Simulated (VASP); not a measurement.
Input of a VASP 6.6.1 run:

Contents of INCAR:

```
SYSTEM = CoW3
ALGO     = Normal         ! electronic algorithm
EDIFF    = 1E-6           ! SCF threshold, eV
ENCUT    = 520            ! plane-wave cutoff, eV
GGA      = PE             ! functional
ISIF     = 2              ! what is computed and relaxed
ISMEAR   = -1             ! smearing method
ISPIN    = 2              ! spin polarisation
LASPH    = .TRUE.         ! aspherical terms in the spheres
LCHARG   = .TRUE.         ! write CHGCAR
LELF     = .TRUE.         ! ELF
LMAXMIX  = 4              ! l up to which the mixer works
LORBIT   = 11             ! projections on sites
LREAL    = .FALSE.        ! projectors in reciprocal space
LVHAR    = .TRUE.       
LWAVE    = .FALSE.        ! write WAVECAR
MAGMOM   = 3.2 0 0 0      ! initial moments
NBANDS   = 38             ! bands
NELM     = 150            ! most SCF steps
PREC     = Accurate       ! precision mode
SIGMA    = 0.1            ! smearing width, eV
```

Contents of KPOINTS:

```
k-points
0
G
  6 6 6
  0 0 0
```

File POSCAR:

```
CoW3
1.0
    3.9587694097      0.0000000000      0.0000000000
    0.0000000000      3.9587694097      0.0000000000
    0.0000000000      0.0000000000      3.9587694097
Co W
1 3
Direct
    0.0000000000      0.0000000000      0.0000000000
    0.0000000000      0.5000000000      0.5000000000
    0.5000000000      0.0000000000      0.5000000000
    0.5000000000      0.5000000000      0.0000000000
```

Potentials or basis: VASP PAW PBE potentials, release 64 (Co, W_sv).

Run with:

```sh
$ cat potpaw_PBE.64/Co/POTCAR potpaw_PBE.64/W_sv/POTCAR > POTCAR
$ mpirun -np 1 vasp_std > vasp.out
```

Task: Predict the site moments.

Result: Co +0.38; W +0.01 μB.

Task: Estimate the net moment.

Result: 0.41 μB per cell.

Caveat: the cell stands under tension.

The PBE single point behind this (4 atoms in its input) took 2.5 min of wall time on one MPI rank of Intel Xeon Platinum 8488C (Sapphire Rapids). The host was shared with other jobs.
